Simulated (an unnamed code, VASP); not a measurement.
# One calculation of LiSn2, two programs

The input INCAR:

```
SYSTEM = LiSn2
PREC = Accurate
ENCUT = 520
EDIFF = 1E-7
ISMEAR = 0
SIGMA = 0.1
LREAL = .FALSE.
LASPH = .TRUE.
NELM = 100
ALGO = Fast
ISIF = 2
LWAVE = .FALSE.
LCHARG = .TRUE.
GGA = PE
LELF = .TRUE.
LVHAR = .TRUE.
NBANDS = 22
```

File KPOINTS:

```
Automatic mesh
0
G
  6 6 4
  0 0 0
```

The input POSCAR:

```
LiSn2
1.0
    5.1420475100      0.0000000000      0.0000000000
   -2.5710237600      4.4531437700      0.0000000000
    0.0000000000      0.0000000000      5.1968368600
Li Sn
1 2
Direct
    0.0000000000      0.0000000000      0.5951478900
    0.3333333300      0.6666666700      0.1658751100
    0.6666666700      0.3333333300      0.1658751100
```

Input for the unnamed code:

```yaml
crystal:
  lattice:
    - [5.14204751, 0.0, 0.0]
    - [-2.57102376, 4.45314377, 0.0]
    - [0.0, 0.0, 5.19683686]
  atoms:
    - { symbol: Li, position: [0.0, 0.0, 0.59514789] }
    - { symbol: Sn, position: [0.33333333, 0.66666667, 0.16587511] }
    - { symbol: Sn, position: [0.66666667, 0.33333333, 0.16587511] }
basis:
  ecutwfc: 420
kpoints:
  mp_grid: { grid: [6, 6, 4] }
hamiltonian:
  xc: pbe
scf:
  occupations: { method: gaussian, width: 0.1 }
  lower_state_search: "off"
output:
  forces: true
  stress: true
  eigenvalues: true
```

Alike in both runs: task single point; functional PBE; k mesh 6 × 6 × 4; occupations gaussian, width 0.1 eV; no spin polarisation.

```csv
,VASP,unnamed code
version,VASP 6.6.1,unnamed code
potentials or method,"VASP PAW PBE potentials, release 64 (Li_sv, Sn_d)","scalar-relativistic, plane waves, PAW"
plane-wave cutoff (eV),520,420
valence electrons in the cell,31,31
```

```tsv
	VASP	unnamed code	unnamed code less VASP
gap on the k mesh at the Fermi level (eV)	none	none	-
rms of the force components (eV/Å)	0.026	0.026	-0.0002
```

Atom by atom the forces differ by 0.000 eV/Å (rms over components). A gap of «none» marks a metal or a gap that the smearing closes.

Noted on VASP's run: the cutoff is under 1.25 times that of the potentials, so the pressure is a little rough.

How long it took:

|  | unnamed code | VASP |
| --- | --- | --- |
| wall time | 1.5 s | not given |
| run on | 1 thread | 1 core |
| processor | AMD EPYC 9R45 (Zen 5) | Intel Xeon 6975P-C (Granite Rapids) |
| launch command | `dft run input.yaml --threads 1 --pin off --max-ram 2560MiB --backend cpu --events-out ev --progress --plain --runs-dir out` | `mpirun -np 1 vasp_std > vasp.out` |

Each time is that of a single run on a shared host, so it is rough. A run may also have computed things that aren't shown. The unnamed code was a development build. These times show the scale of the cost.
